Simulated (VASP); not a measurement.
Crystal: BeH2.

```xyz
3
Lattice="0.0000 1.9749 1.9749 1.9749 0.0000 1.9749 1.9749 1.9749 0.0000" Properties=species:S:1:pos:R:3 pbc="T T T"
Be    0.0000    0.0000    0.0000
H     0.9875    0.9875    0.9875
H     2.9624    2.9624    2.9624
```

Base run:

| Quantity | Value |
| --- | --- |
| Program | VASP 6.6.1 |
| Functional | r2SCAN |
| Potentials or basis | VASP PAW PBE potentials, release 64 (Be, H) |
| Cutoff | 520 eV |
| k mesh | 8 × 8 × 8 |
| Occupations | fermi-dirac, width 0.02 eV |
| Spin | no spin polarisation |

Its results: band gap on the k mesh zero (band 2 reaches 9.38 eV, above the bottom of band 3 at 4.57 eV); pressure -0.7 GPa.

Problem. The run is repeated on the same cell with these changes: functional from r2SCAN to PBE; further incar settings from ALGO = Normal; EDIFF = 1e-06; NBANDS = 9 to ALGO = Normal; EDIFF = 1e-07; NBANDS = 9. What comes out?

Solution. Band gap on the k mesh zero (band 2 reaches 9.16 eV, above the bottom of band 3 at 4.36 eV); pressure 0.0 GPa.

Caveats: the PAW data sets were made with another functional, which shifts forces and pressure a little (some runs).

Wall times with 3 atoms in the input: PBE single point, 5.2 s; r2SCAN single point, 20 s. They ran on one MPI rank of Intel Xeon 6975P-C. Launch command: `mpirun -np 1 vasp_std > vasp.out`. This isn't a like-for-like benchmark. The hosts were shared with other jobs, which can slow a run.
